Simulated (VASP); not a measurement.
Wanted: the native input for a VASP 6.6.1 run.

| Item | Value |
| --- | --- |
| Task | single point |
| Functional | PBE |
| Potentials or basis | VASP PAW PBE potentials, release 64 (Ti_sv, Co_sv) |
| Cutoff | 600 eV |
| k mesh | 12 × 12 × 16 |
| Occupations | gaussian, width 0.1 eV |
| Spin | no spin polarisation |
| Dipole correction | no |
| Further INCAR settings | ALGO = Normal; EDIFF = 1e-06; NBANDS = 30 |

The structure of TiCo2 lies in POSCAR:

```
TiCo2
1.0
    3.9349253187      0.0000000000      0.0000000000
   -1.9674626593      3.4077452880      0.0000000000
    0.0000000000      0.0000000000      2.8015197662
Ti Co
1 2
Direct
    0.0000000000      0.0000000000      0.0000000000
    0.3333333333      0.6666666667      0.5000000000
    0.6666666667      0.3333333333      0.5000000000
```

These files were run (other wordings do the same):

INCAR

```
ALGO = Normal
EDIFF = 1E-6
ENCUT = 600
GGA = PE
GGA_COMPAT = F
ISIF = 2
ISMEAR = 0
LASPH = T
LCHARG = T
LELF = T
LREAL = F
LVHAR = T
LWAVE = F
NBANDS = 30
NELM = 120
PREC = Accurate
SIGMA = 0.1
```

KPOINTS

```
k-points
0
Gamma
  12 12 16
```

Potentials or basis: VASP PAW PBE potentials, release 64 (Ti_sv, Co_sv).

Launch:

```bash
$ cat potpaw_PBE.64/Ti_sv/POTCAR potpaw_PBE.64/Co_sv/POTCAR > POTCAR
$ mpirun -np 1 vasp_std > vasp.out
```

Results of the run:

The pressure is -2.2 GPa and the band gap on the k mesh is zero (bands 23 and 24 overlap by 0.71 eV).

Caveat: the run has no spin polarisation.

Wall time 120 s on 1 thread of Intel(R) Xeon(R) Platinum 8488C (Sapphire Rapids) (shared host), peak memory 0.32 GiB.
